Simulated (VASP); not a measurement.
# CoSn (P6/mmm) in VASP: notebook

Runs on CoSn. Level: PBE. Tasks: single point, relaxation of cell and atoms.

Everything below comes from runs of VASP 6.6.1. Logs are shortened: lines on timing, memory, paths and dates and some standing lists are left out, and cuts for length are marked.

## (1) The cell of the first run

Symmetry: P6/mmm, No. 191, hexagonal system. The conventional cell has a = 5.085 Å, b = 5.085 Å, c = 4.061 Å, α = 90.00°, β = 90.00°, γ = 120.00°. Co (site symmetry mmm) has 6 Sn at 2.51 to 2.54 Å and 4 Co at 2.54 Å within 3.3 Å. Sn (site symmetry -6m2) has 6 Co at 2.51 Å and 3 Sn at 2.94 Å within 3.3 Å. Sn (site symmetry 6/mmm) has 6 Co at 2.54 Å within 3.4 Å.

## (2) Single point, PBE (equal strain along all axes, cell held: -4.0 %)

Contents of INCAR:

```
PREC = Accurate
ENCUT = 520
EDIFF = 1E-7
ISMEAR = 0
SIGMA = 0.1
LREAL = F
LASPH = T
NELM = 60
ALGO = Fast
ISIF = 2
LWAVE = F
LCHARG = T
GGA = PE
LELF = T
LVHAR = T
NBANDS = 44
```

Contents of KPOINTS:

```
Automatic mesh
0
Gamma
  12 12 8
```

Contents of POSCAR:

```
CoSn
1.0
    5.0847216692      0.0000000000      0.0000000000
   -2.5423608346      4.4034981367      0.0000000000
    0.0000000000      0.0000000000      4.0610761766
Co Sn
3 3
Direct
    0.0000000000      0.5000000000      0.0000000000
    0.5000000000      0.5000000000      0.0000000000
    0.5000000000      0.0000000000      0.0000000000
    0.6666666667      0.3333333333      0.5000000000
    0.3333333333      0.6666666667      0.5000000000
    0.0000000000      0.0000000000      0.0000000000
```

Potentials or basis: VASP PAW PBE potentials, release 64 (Co, Sn_d).

Command:

```
$ cat potpaw_PBE.64/Co/POTCAR potpaw_PBE.64/Sn_d/POTCAR > POTCAR
$ mpirun -np 1 vasp_std > vasp.out
```

OUTCAR:

```text
PREC = Accurate
   ENCUT = 520
   EDIFF = 1E-7
   ISMEAR = 0
   LREAL = F
   LASPH = T
   NELM = 60
   ISIF = 2
   GGA = PE

 ion  position               nearest neighbor table
   1  0.000  0.500  0.000-   4 2.51   5 2.51   4 2.51   5 2.51   3 2.54   6 2.54   6 2.54   3 2.54
                             2 2.54   2 2.54
   2  0.500  0.500  0.000-   4 2.51   5 2.51   4 2.51   5 2.51   3 2.54   6 2.54   3 2.54   6 2.54
                             1 2.54   1 2.54
   3  0.500  0.000  0.000-   4 2.51   5 2.51   4 2.51   5 2.51   1 2.54   2 2.54   2 2.54   1 2.54
                             6 2.54   6 2.54
   4  0.667  0.333  0.500-   3 2.51   3 2.51   1 2.51   1 2.51   2 2.51   2 2.51   5 2.94   5 2.94
                             5 2.94   6 3.57   6 3.57   6 3.57   6 3.57   6 3.57   6 3.57
   5  0.333  0.667  0.500-   3 2.51   3 2.51   1 2.51   1 2.51   2 2.51   2 2.51   4 2.94   4 2.94
                             4 2.94   6 3.57   6 3.57   6 3.57   6 3.57   6 3.57   6 3.57
   6  0.000  0.000  0.000-   1 2.54   2 2.54   1 2.54   2 2.54   3 2.54   3 2.54   5 3.57   4 3.57
                             5 3.57   4 3.57   4 3.57   4 3.57   5 3.57   5 3.57   4 3.57   5 3.57

  LATTYP: Found a hexagonal cell.
 ALAT       =     5.0847216692
 C/A-ratio  =     0.7986820992

  Lattice vectors:

 A1 = (   5.0847216692,   0.0000000000,   0.0000000000)
 A2 = (  -2.5423608346,   4.4034981367,   0.0000000000)
 A3 = (   0.0000000000,   0.0000000000,   4.0610761766)

Analysis of symmetry for initial positions (statically):
=====================================================================
 Subroutine PRICEL returns:
 Original cell was already a primitive cell.

 Routine SETGRP: Setting up the symmetry group for a
 hexagonal supercell.

 Subroutine GETGRP returns: Found 24 space group operations
 (whereof 24 operations were pure point group operations)
 out of a pool of 24 trial point group operations.

The static configuration has the point symmetry D_6h.

Analysis of symmetry for dynamics (positions and initial velocities):
=====================================================================
 Subroutine PRICEL returns:
 Original cell was already a primitive cell.

 Routine SETGRP: Setting up the symmetry group for a
 hexagonal supercell.

 Subroutine GETGRP returns: Found 24 space group operations
 (whereof 24 operations were pure point group operations)
 out of a pool of 24 trial point group operations.

The dynamic configuration has the point symmetry D_6h.

 Subroutine INISYM returns: Found 24 space group operations
 (whereof 24 operations are pure point group operations),
 and found     1 'primitive' translations

----------------------------------------------------------------------------------------

                                     Primitive cell

  volume of cell :      90.9298

  direct lattice vectors                    reciprocal lattice vectors
     5.084721669  0.000000000  0.000000000     0.196667599  0.113546091  0.000000000
    -2.542360835  4.403498137  0.000000000     0.000000000  0.227092182  0.000000000
     0.000000000  0.000000000  4.061076177     0.000000000  0.000000000  0.246240148

  length of vectors
     5.084721669  5.084721669  4.061076177     0.227092182  0.227092182  0.246240148

  position of ions in fractional coordinates (direct lattice)
     0.000000000  0.500000000  0.000000000
     0.500000000  0.500000000  0.000000000
     0.500000000  0.000000000  0.000000000
     0.666666667  0.333333333  0.500000000
     0.333333333  0.666666667  0.500000000
     0.000000000  0.000000000  0.000000000

  ion indices of the primitive-cell ions
   primitive index   ion index
                 1           1
                 2           2
                 3           3
                 4           4
                 5           5
                 6           6

----------------------------------------------------------------------------------------

 KPOINTS: Automatic mesh

Automatic generation of k-mesh.
 Grid dimensions read from file:
 generate k-points for:   12   12    8

 Generating k-lattice:

  Cartesian coordinates                     Fractional coordinates (reciprocal lattice)
     0.016388967  0.009462174  0.000000000     0.083333333  0.000000000  0.000000000
     0.000000000  0.018924348  0.000000000     0.000000000  0.083333333  0.000000000
     0.000000000  0.000000000  0.030780019     0.000000000  0.000000000  0.125000000

  Length of vectors
     0.018924348  0.018924348  0.030780019

  Shift w.r.t. Gamma in fractional coordinates (k-lattice)
     0.000000000  0.000000000  0.000000000

 Subroutine IBZKPT returns following result:
 ===========================================

 Found     95 irreducible k-points:

 Following reciprocal coordinates:
            Coordinates               Weight
  0.000000  0.000000  0.000000      1.000000
  0.083333  0.000000  0.000000      6.000000
  0.166667 -0.000000  0.000000      6.000000
  0.250000  0.000000  0.000000      6.000000
  0.333333  0.000000  0.000000      6.000000
  0.416667 -0.000000  0.000000      6.000000
[... 16 lines left out ...]
  0.250000  0.000000  0.125000     12.000000
  0.333333  0.000000  0.125000     12.000000
 [... further k-points ...]
   k-points           NKPTS =     95   k-points in BZ     NKDIM =     95   number of bands    NBANDS=     44
   number of dos      NEDOS =    301   number of ions     NIONS =      6
   total plane-waves  NPLWV =  48000
   dimension x,y,z NGX =    40 NGY =   40 NGZ =   30
   dimension x,y,z NGXF=    80 NGYF=   80 NGZF=   60
   ions per type =               3   3
   NGX,Y,Z   is equivalent  to a cutoff of  13.08, 13.08, 12.28 a.u.
   NGXF,Y,Z  is equivalent  to a cutoff of  26.16, 26.16, 24.56 a.u.
 SYSTEM =  unknown system
   PREC   = accura    normal or accurate (medium, high low for compatibility)
   ISTART =      0    job   : 0-new  1-cont  2-samecut
   ICHARG =      2    charge: 1-file 2-atom 10-const
   ISPIN  =      1    spin polarized calculation?
   LNONCOLLINEAR =      F non collinear calculations
   LSORBIT =      F    spin-orbit coupling
   LASPH  =      T    aspherical Exc in radial PAW
   ENCUT  =  520.0 eV  38.22 Ry    6.18 a.u.   9.45  9.45  7.55*2*pi/ulx,y,z
   NELM   =     60;   NELMIN=  2; NELMDL= -5     # of ELM steps
   EDIFF  = 0.1E-06   stopping-criterion for ELM
   LREAL  =      F    real-space projection
   EDIFFG = 0.1E-05   stopping-criterion for IOM
   NSW    =      0    number of steps for IOM
   IBRION =     -1    ionic relax: 0-MD 1-quasi-New 2-CG
   NFREE  =      0    steps in history (QN), initial steepest desc. (CG)
   ISIF   =      2    stress and relaxation
   ISYM   =      2    0-nonsym 1-usesym 2-fastsym
   POTIM  = 0.5000    time-step for ionic-motion
   TEBEG  =    0.0;   TEEND  =   0.0 temperature during run
   PSTRESS=    0.0 pullay stress
   NELECT =      69.0000    total number of electrons
   NUPDOWN=      -1.0000    fix difference up-down
   EMIN   =  10.00;   EMAX   =-10.00  energy-range for DOS
   EFERMI =   0.00;   METHOD = LEGACY
   ISMEAR =     0;   SIGMA  =   0.10  broadening in eV -4-tet -1-fermi 0-gaus
   EFERMI_NEDOS =   21; number of points for ismear=-14 and -15
   IALGO  =     68    algorithm
   IMIX   =      4    mixing-type and parameters
     AMIX     =   0.40;   BMIX     =  1.00
     AMIX_MAG =   1.60;   BMIX_MAG =  1.00
  volume/ion in A,a.u.               =      15.15       102.27
  Fermi-wavevector in a.u.,A,eV,Ry     =   1.493215  2.821768 30.336808  2.229692
  Thomas-Fermi vector in A             =   2.605644
   LORBIT       =      0    0 simple, 1 ext, 2 COOP (PROOUT), +10 PAW based schemes
   GGA     = PE    functional components
   LHFCALC =     F    Hartree Fock is set to
   AEXX    =    0.0000 exact exchange contribution
   IVDW    =     0    specifies the selected vdW correction
   LEPSILON=     F    determine dielectric tensor
   LRPA    =     F    only Hartree local field effects (RPA)
 non-spin polarized calculation
 RMM-DIIS sequential band-by-band and
 Gauss-broadening in eV      SIGMA  =   0.10
  energy-cutoff  :      520.00
  volume of cell :       90.93
 maximum number of plane-waves:      2481
 NGX is ok and might be reduce to    40
   NGX = 19   NGY = 19   NGZ = 15

 number of electron      69.0000019 magnetization

 Free energy of the ion-electron system (eV)
  ---------------------------------------------------
  ext. energy  EPLUGINS =         0.00000000
  ---------------------------------------------------
  free energy    TOTEN  =       -32.57462139 eV

  energy without entropy =      -32.56405402  energy(sigma->0) =      -32.56933771

 E-fermi :  11.5148     XC(G=0): -12.3614

 val. band max:       11.5119771539   @ k =   0.3333   0.0000   0.1250
 cond. band min:      11.5482915394   @ k =   0.2500   0.0000   0.0000
 fundamental gap:      0.0363143855
 Fermi energy:        11.5148287210

 k-point     1 :       0.0000    0.0000    0.0000
  band No.  band energies     occupation
      1     -10.0345      2.00000
      2      -9.9512      2.00000
      3      -9.9512      2.00000
      4      -9.9115      2.00000
      5      -9.9115      2.00000
      6      -9.8748      2.00000
[... 36 lines left out ...]
     43      18.3311      0.00000
     44      18.5588      0.00000

 k-point     2 :       0.0833    0.0000    0.0000
  band No.  band energies     occupation
      1     -10.0332      2.00000
      2      -9.9599      2.00000
      3      -9.9565      2.00000
      4      -9.9148      2.00000
      5      -9.9134      2.00000
      6      -9.8793      2.00000
[... 36 lines left out ...]
     43      17.9100      0.00000
     44      18.1896      0.00000

 k-point     3 :       0.1667   -0.0000    0.0000
  band No.  band energies     occupation
      1     -10.0297      2.00000
      2      -9.9800      2.00000
      3      -9.9714      2.00000
      4      -9.9226      2.00000
      5      -9.9161      2.00000
      6      -9.8855      2.00000
[... 36 lines left out ...]
     43      17.1090      0.00000
     44      17.9704      0.00000

 k-point     4 :       0.2500    0.0000    0.0000
  band No.  band energies     occupation
      1     -10.0252      2.00000
      2     -10.0023      2.00000
      3      -9.9909      2.00000
      4      -9.9313      2.00000
      5      -9.9151      2.00000
      6      -9.8879      2.00000
[... 882 lines left out ...]
     43      16.9832      0.00000
     44      18.3497      0.00000

 k-point    23 :       0.2500    0.0000    0.1250
  band No.  band energies     occupation
      1     -10.0213      2.00000
      2     -10.0044      2.00000
      3      -9.9928      2.00000
      4      -9.9276      2.00000
      5      -9.9136      2.00000
      6      -9.8833      2.00000
[... 36 lines left out ...]
     43      16.9008      0.00000
     44      18.7507      0.00000

 k-point    24 :       0.3333    0.0000    0.1250
  band No.  band energies     occupation
      1     -10.0232      2.00000
      2     -10.0193      2.00000
      3     -10.0076      2.00000
      4      -9.9341      2.00000
      5      -9.9088      2.00000
      6      -9.8836      2.00000
[... 36 lines left out ...]
     43      16.7714      0.00000
     44      18.7478      0.00000

 [... further k-points ...]

------------------------ aborting loop because EDIFF is reached ----------------------------------------

  FORCE on cell =-STRESS in cart. coord.  units (eV):
  Direction    XX          YY          ZZ          XY          YZ          ZX
  --------------------------------------------------------------------------------------
  -------------------------------------------------------------------------------------
  Total       11.8700195     11.8700195     11.8227277      0.0000000      0.0000000     -0.0000000
  in kB      209.1490404    209.1490404    208.3157624      0.0000000      0.0000000     -0.0000000
  external PRESSURE =     208.8712811 kB  Pullay stress =       0.0000000 kB

 VOLUME and BASIS-vectors are now :
 -----------------------------------------------------------------------------
  energy-cutoff  :      520.00
  volume of cell :       90.93
      direct lattice vectors                 reciprocal lattice vectors
     5.084721669  0.000000000  0.000000000     0.196667599  0.113546091  0.000000000
    -2.542360835  4.403498137  0.000000000     0.000000000  0.227092182  0.000000000
     0.000000000  0.000000000  4.061076177     0.000000000  0.000000000  0.246240148

 POSITION                                       TOTAL-FORCE (eV/Angst)
 -----------------------------------------------------------------------------------
     -1.27118      2.20175      0.00000        -0.000000      0.000000      0.000000
      1.27118      2.20175      0.00000        -0.000000      0.000000      0.000000
      2.54236      0.00000      0.00000        -0.000000      0.000000      0.000000
      2.54236      1.46783      2.03054         0.000000     -0.000000      0.000000
     -0.00000      2.93567      2.03054        -0.000000     -0.000000     -0.000000
      0.00000      0.00000      0.00000        -0.000000      0.000000      0.000000
 -----------------------------------------------------------------------------------
    total drift:                               -0.000000      0.000000     -0.000000

  FREE ENERGIE OF THE ION-ELECTRON SYSTEM (eV)
  ---------------------------------------------------
  free  energy   TOTEN  =       -32.5746213935 eV

  energy  without entropy=      -32.5640540192  energy(sigma->0) =      -32.56933771
```

Wall time 4.7 min (1 thread of Intel Xeon 6975P-C (Granite Rapids), shared host); peak memory 0.43 GiB.

What came out:

| Property | Result |
| --- | --- |
| Free energy | -32.5746 eV |
| Pressure | 20.9 GPa |
| Band gap on the k mesh | zero (an odd number of electrons rules out a gap without spin polarisation) |

Caveat: the cell differs from its parent crystal (equal strain along all axes, cell held: -4.0 %); the cell stands under pressure; spin-orbit coupling is left out, which moves the levels of the heavy elements; the run has no spin polarisation. Spin polarisation is off, so any magnetic state and its effect on volume and gap are missing.

(Part 1 of 3 ends here.)

The gap in the log of VASP goes by the Fermi energy; the results here count the filled bands.